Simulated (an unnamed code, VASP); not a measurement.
Two plane-wave programs on CoO

```
Co O
1.0
    -1.50800    1.50800    2.10725
     1.50800   -1.50800    2.10725
     1.50800    1.50800   -2.10725
Co O
1 1
Direct
  0.00000 0.00000 0.00000
  0.50000 0.50000 0.00000
```

Alike in both runs: task single point; functional PBE; k mesh 12 × 12 × 12; occupations fermi-dirac, width 0.05 eV; collinear spin.

```csv
,VASP,unnamed code
version,VASP 6.6.1,unnamed code
potentials or method,"VASP PAW PBE potentials, release 64 (Co, O)",unnamed-code PAW
plane-wave cutoff (eV),520,420
valence electrons in the cell,15,23
```

```csv
,VASP,unnamed code,unnamed code less VASP
gap on the k mesh at the Fermi level (eV),none,none,-
pressure (GPa),-0.6,0.0,+0.57
"traceless stress, the component that is largest in VASP (GPa)",0.09,0.10,+0.014
net moment per atom (μB),1.44,1.46,+0.016
size of the moment on the site where the two differ most (μB),2.54,2.48,-0.066
```

Site moments also hang on the region over which each program counts them. A gap of «none» marks a metal or a gap that the smearing closes. VASP's potentials hold 15 valence electrons a cell and the unnamed code's 23, so a difference there can come from the potentials and not from the codes.

Cost of the runs:

- unnamed code: 7.6 s of wall time on 2 threads of an Arm Neoverse V1, started by `dft run input.yaml --threads 2 --pin off --max-ram 5632MiB --backend cpu --events-out ev --progress --plain --runs-dir out`.

Each run was timed once on a host shared with other jobs, which can slow it. A run may also have computed things that aren't shown. The unnamed code was a development build.
